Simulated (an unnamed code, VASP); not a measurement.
**Two plane-wave programs on N**

```
N
1.0
     5.93710    0.00000    0.00000
     0.00000    5.76162    0.00000
     0.00000    0.00000    5.84936
N
4
Direct
  0.00006 0.00006 0.00006
  0.49994 0.99994 0.50006
  0.50006 0.49994 0.99994
  0.99994 0.50006 0.49994
```

Change from the starting cell: strain +0.0150 x Voigt [1, -1, 0, 0, 0, 0], atoms carried along.

Alike in both runs: task single point; functional PBEsol; k mesh 4 × 4 × 4; occupations gaussian, width 0.05 eV; collinear spin.

|  | VASP | unnamed code |
| --- | --- | --- |
| version | VASP 6.6.1 | unnamed code |
| potentials or method | VASP PAW PBE potentials, release 64 (N) | scalar-relativistic, plane waves, PAW |
| plane-wave cutoff (eV) | 520 | 420 |
| valence electrons in the cell | 20 | 20 |

The unnamed code gave:

| Item | Value |
| --- | --- |
| gap on the k mesh at the Fermi level (eV) | 3.34 |
| least direct gap on the mesh (eV) | 3.39 |
| pressure (GPa) | 0.1 |
| net moment per atom (μB) | 3.00 |
| size of the moment on the site where the two differ most (μB) | 2.94 |

What did VASP give for the same quantities?

gap on the k mesh at the Fermi level (eV): 3.34; least direct gap on the mesh (eV): 3.39; pressure (GPa): 0.0; net moment per atom (μB): 3.00; size of the moment on the site where the two differ most (μB): 1.94.

VASP's potentials were made for PBE, not for PBEsol. Site moments also hang on the region over which each program counts them.

Run times:

|  | VASP | unnamed code |
| --- | --- | --- |
| wall time | not given | 17 s |
| run on | 1 core | 1 thread |
| processor | AMD EPYC 9R45 (Zen 5) | Arm Neoverse V2 |
| launch command | `mpirun -np 1 vasp_std > vasp.out` | `dft run input.yaml --threads 1 --pin off --max-ram 2560MiB --backend cpu --events-out ev --progress --plain --runs-dir out` |

Each run was timed once on a host shared with other jobs, which can slow it. A time includes anything else that the run computed. The unnamed code was a development build. These times show the scale of the cost.
